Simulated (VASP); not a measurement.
# Mg7O (I-43m) in VASP: single point with PBE+D4

Aim: the single point of Mg7O with PBE+D4.

Program: VASP 6.6.1. These are calculated values, not measurements. Logs are shortened: lines on timing, memory, paths and dates and some standing lists are left out, and cuts for length are marked.

## 1. The cell of the first run

It takes space group I-43m (No. 217, cubic). The conventional cell has a = 7.202 Å, b = 7.202 Å, c = 7.202 Å, α = 90.00°, β = 90.00°, γ = 90.00°. Mg (site symmetry -42m) has 12 Mg at 2.94 to 3.64 Å and 2 O at 3.60 Å within 3.9 Å. Mg (site symmetry 3m) has 1 O at 2.01 Å within 2.7 Å. O (site symmetry -43m) has 4 Mg at 2.01 Å within 2.7 Å.

## 2. Single point, PBE+D4

Input file INCAR:

```
ALGO = Normal ; EDIFF = 1E-6
ENCUT = 600 ; GGA = PE
GGA_COMPAT = False ; ISIF = 2
ISMEAR = 0 ; IVDW = 13
LASPH = True ; LCHARG = False
LREAL = False ; LWAVE = False
NBANDS = 20 ; NELM = 120
PREC = Accurate ; SIGMA = 0.1
```

Input file KPOINTS:

```
k-points
0
Gamma
  8 8 8
```

Input file POSCAR:

```
Mg7O
1.0
   -3.6012240250      3.6012240250      3.6012240250
    3.6012240250     -3.6012240250      3.6012240250
    3.6012240250      3.6012240250     -3.6012240250
Mg O
7 1
Direct
    0.0000000000      0.5000000000      0.5000000000
    0.5000000000      0.0000000000      0.5000000000
    0.5000000000      0.5000000000      0.0000000000
    0.3227329613      0.3227329613      0.3227329613
    0.0000000000      0.0000000000      0.6772670387
    0.0000000000      0.6772670387      0.0000000000
    0.6772670387      0.0000000000      0.0000000000
    0.0000000000      0.0000000000      0.0000000000
```

Potentials or basis: VASP PAW PBE potentials, release 64 (Mg, O).

Command:

```bash
$ cat potpaw_PBE.64/Mg/POTCAR potpaw_PBE.64/O/POTCAR > POTCAR
$ mpirun -np 1 vasp_std > vasp.out
```

OUTCAR:

```text
EDIFF = 1E-6
   ENCUT = 600
   GGA = PE
   ISIF = 2
   ISMEAR = 0
   IVDW = 13
   LASPH = True
   LREAL = False
   NELM = 120
   PREC = Accurate

 ion  position               nearest neighbor table
   1  0.000  0.500  0.500-   4 2.94   5 2.94   6 2.94   7 2.94   2 3.60   3 3.60   3 3.60   2 3.60
                             4 3.64   6 3.64   5 3.64   7 3.64
   2  0.500  0.000  0.500-   4 2.94   5 2.94   7 2.94   6 2.94   1 3.60   3 3.60   3 3.60   1 3.60
                             4 3.64   5 3.64   6 3.64   7 3.64
   3  0.500  0.500  0.000-   4 2.94   6 2.94   7 2.94   5 2.94   1 3.60   2 3.60   1 3.60   2 3.60
                             5 3.64   6 3.64   4 3.64   7 3.64
   4  0.323  0.323  0.323-   8 2.01   2 2.94   3 2.94   1 2.94   5 3.29   6 3.29   7 3.29   2 3.64
                             1 3.64   3 3.64
   5  0.000  0.000  0.677-   8 2.01   3 2.94   1 2.94   2 2.94   4 3.29   6 3.29   7 3.29   1 3.64
                             2 3.64   3 3.64
   6  0.000  0.677  0.000-   8 2.01   2 2.94   1 2.94   3 2.94   7 3.29   5 3.29   4 3.29   3 3.64
                             1 3.64   2 3.64
   7  0.677  0.000  0.000-   8 2.01   1 2.94   2 2.94   3 2.94   6 3.29   5 3.29   4 3.29   3 3.64
                             2 3.64   1 3.64
   8  0.000  0.000  0.000-   4 2.01   5 2.01   6 2.01   7 2.01

  LATTYP: Found a body centered cubic cell.
 ALAT       =     7.2024480500

  Lattice vectors:

 A1 = (  -3.6012240250,   3.6012240250,   3.6012240250)
 A2 = (   3.6012240250,  -3.6012240250,   3.6012240250)
 A3 = (   3.6012240250,   3.6012240250,  -3.6012240250)

Analysis of symmetry for initial positions (statically):
=====================================================================
 Subroutine PRICEL returns:
 Original cell was already a primitive cell.

 Routine SETGRP: Setting up the symmetry group for a
 body centered cubic supercell.

 Subroutine GETGRP returns: Found 24 space group operations
 (whereof 24 operations were pure point group operations)
 out of a pool of 48 trial point group operations.

The static configuration has the point symmetry T_d .

Analysis of symmetry for dynamics (positions and initial velocities):
=====================================================================
 Subroutine PRICEL returns:
 Original cell was already a primitive cell.

 Routine SETGRP: Setting up the symmetry group for a
 body centered cubic supercell.

 Subroutine GETGRP returns: Found 24 space group operations
 (whereof 24 operations were pure point group operations)
 out of a pool of 48 trial point group operations.

The dynamic configuration has the point symmetry T_d .

[... 120 lines left out ...]
   PSTRESS=    0.0 pullay stress
   NELECT =      20.0000    total number of electrons
   NUPDOWN=      -1.0000    fix difference up-down
   EMIN   =  10.00;   EMAX   =-10.00  energy-range for DOS
   EFERMI =   0.00;   METHOD = LEGACY
   ISMEAR =     0;   SIGMA  =   0.10  broadening in eV -4-tet -1-fermi 0-gaus
   EFERMI_NEDOS =   21; number of points for ismear=-14 and -15
   IALGO  =     38    algorithm
   IMIX   =      4    mixing-type and parameters
     AMIX     =   0.40;   BMIX     =  1.00
     AMIX_MAG =   1.60;   BMIX_MAG =  1.00
  volume/ion in A,a.u.               =      23.35       157.59
  Fermi-wavevector in a.u.,A,eV,Ry     =   0.777347  1.468972  8.221561  0.604268
  Thomas-Fermi vector in A             =   1.880015
   LORBIT       =      0    0 simple, 1 ext, 2 COOP (PROOUT), +10 PAW based schemes
   GGA     = PE    functional components
   LHFCALC =     F    Hartree Fock is set to
   AEXX    =    0.0000 exact exchange contribution
   IVDW    =    13    specifies the selected vdW correction
   LEPSILON=     F    determine dielectric tensor
   LRPA    =     F    only Hartree local field effects (RPA)
 non-spin polarized calculation
 Gauss-broadening in eV      SIGMA  =   0.10
  energy-cutoff  :      600.00
  volume of cell :      186.81
 maximum number of plane-waves:      6339
 NGX is ok and might be reduce to    50

 number of electron      20.0000005 magnetization

 Free energy of the ion-electron system (eV)
  ---------------------------------------------------
  ext. energy  EPLUGINS =         0.00000000
  ---------------------------------------------------
  free energy    TOTEN  =       -17.76403801 eV

  energy without entropy =      -17.74771262  energy(sigma->0) =      -17.75587531

 E-fermi :   2.0940     XC(G=0):  -8.1977

 val. band max:        2.0939461643   @ k =   0.1250   0.1250   0.1250
 cond. band min:       2.1000667570   @ k =  -0.1250   0.1250   0.1250
 fundamental gap:      0.0061205927
 Fermi energy:         2.0939745176

 k-point     1 :       0.0000    0.0000    0.0000
  band No.  band energies     occupation
      1     -16.4687      2.00000
      2      -3.7135      2.00000
      3      -2.7373      2.00000
      4      -2.7373      2.00000
      5      -2.7373      2.00000
      6       1.2603      2.00000
[... 541 lines left out ...]
     19       6.6966      0.00000
     20       7.2172      0.00000

 [... further k-points ...]

------------------------ aborting loop because EDIFF is reached ----------------------------------------

  DFT-D4 for vdW energy calculation

  Edisp (eV):   -1.13880

  FORCE on cell =-STRESS in cart. coord.  units (eV):
  Direction    XX          YY          ZZ          XY          YZ          ZX
  --------------------------------------------------------------------------------------
  -------------------------------------------------------------------------------------
  Total      -1.25502    -1.25502    -1.25502     0.00000     0.00000    -0.00000
  in kB     -10.76344   -10.76344   -10.76344     0.00000     0.00000    -0.00000
  external pressure =      -10.76 kB  Pullay stress =        0.00 kB

 VOLUME and BASIS-vectors are now :
 -----------------------------------------------------------------------------
  energy-cutoff  :      600.00
  volume of cell :      186.81
      direct lattice vectors                 reciprocal lattice vectors
    -3.601224025  3.601224025  3.601224025     0.000000000  0.138841682  0.138841682
     3.601224025 -3.601224025  3.601224025     0.138841682  0.000000000  0.138841682
     3.601224025  3.601224025 -3.601224025     0.138841682  0.138841682  0.000000000

 POSITION                                       TOTAL-FORCE (eV/Angst)
 -----------------------------------------------------------------------------------
      3.60122      0.00000      0.00000        -0.000000      0.000000     -0.000000
      0.00000      3.60122      0.00000         0.000000      0.000000     -0.000000
      0.00000      0.00000      3.60122         0.000000      0.000000     -0.000000
      1.16223      1.16223      1.16223        -0.000305     -0.000305     -0.000305
      2.43899      2.43899     -2.43899         0.000305      0.000305     -0.000305
      2.43899     -2.43899      2.43899         0.000305     -0.000305      0.000305
     -2.43899      2.43899      2.43899        -0.000305      0.000305      0.000305
      0.00000      0.00000      0.00000         0.000000      0.000000     -0.000000
 -----------------------------------------------------------------------------------
    total drift:                               -0.000000     -0.000000      0.000000

  FREE ENERGIE OF THE ION-ELECTRON SYSTEM (eV)
  ---------------------------------------------------
  free  energy   TOTEN  =       -18.9028334587 eV

  energy  without entropy=      -18.8865080646  energy(sigma->0) =      -18.89467076
```

OSZICAR:

```text
N       E                     dE             d eps       ncg     rms          rms(c)
DAV:   1     0.519507825639E+02    0.51951E+02   -0.65914E+03  1160   0.836E+02
DAV:   2    -0.109552144811E+02   -0.62906E+02   -0.58787E+02  1668   0.110E+02
DAV:   3    -0.210300666657E+02   -0.10075E+02   -0.99336E+01  1380   0.423E+01
DAV:   4    -0.211490752336E+02   -0.11901E+00   -0.11895E+00  1420   0.511E+00
DAV:   5    -0.211498765200E+02   -0.80129E-03   -0.80127E-03  1364   0.463E-01    0.978E+00
DAV:   6    -0.179654955901E+02    0.31844E+01   -0.17417E+01  1268   0.214E+01    0.443E+00
DAV:   7    -0.178206043817E+02    0.14489E+00   -0.97162E-01  1208   0.654E+00    0.184E+00
DAV:   8    -0.177662074328E+02    0.54397E-01   -0.24347E-01  1320   0.328E+00    0.515E-01
DAV:   9    -0.177642837003E+02    0.19237E-02   -0.26921E-02  1332   0.807E-01    0.142E-01
DAV:  10    -0.177646803094E+02   -0.39661E-03   -0.52669E-03  1552   0.516E-01    0.127E-01
DAV:  11    -0.177640490983E+02    0.63121E-03   -0.29762E-03  1476   0.399E-01    0.353E-02
DAV:  12    -0.177640428528E+02    0.62455E-05   -0.40843E-04  1260   0.120E-01    0.226E-02
DAV:  13    -0.177640425476E+02    0.30528E-06   -0.19107E-04  1336   0.788E-02    0.164E-02
DAV:  14    -0.177640378157E+02    0.47318E-05   -0.42679E-05  1396   0.408E-02    0.487E-03
DAV:  15    -0.177640380104E+02   -0.19468E-06   -0.42097E-06  1168   0.102E-02
   1 F= -.18902833E+02 E0= -.18894671E+02  d E =-.163254E-01
```

stdout:

```text
POSCAR found type information on POSCAR MgO
 POSCAR found :  2 types and       8 ions
 scaLAPACK will be used
 LDA part: xc-table for (Slater+PW92), standard interpolation
 POSCAR, INCAR and KPOINTS ok, starting setup
 FFT: planning ... GRIDC
 FFT: planning ... GRID_SOFT
 FFT: planning ... GRID
 WAVECAR not read
 entering main loop
```

It took 3.5 min on 1 thread of Intel Xeon 8481C, shared host; peak memory 0.41 GiB.

What came out:

```yaml
Free_energy: -18.9028 eV
Pressure: -1.1 GPa
Band_gap_on_the_k_mesh: zero (bands 10 and 11 overlap by 1.05 eV)
Dispersion_energy_per_atom: -0.142 eV
```
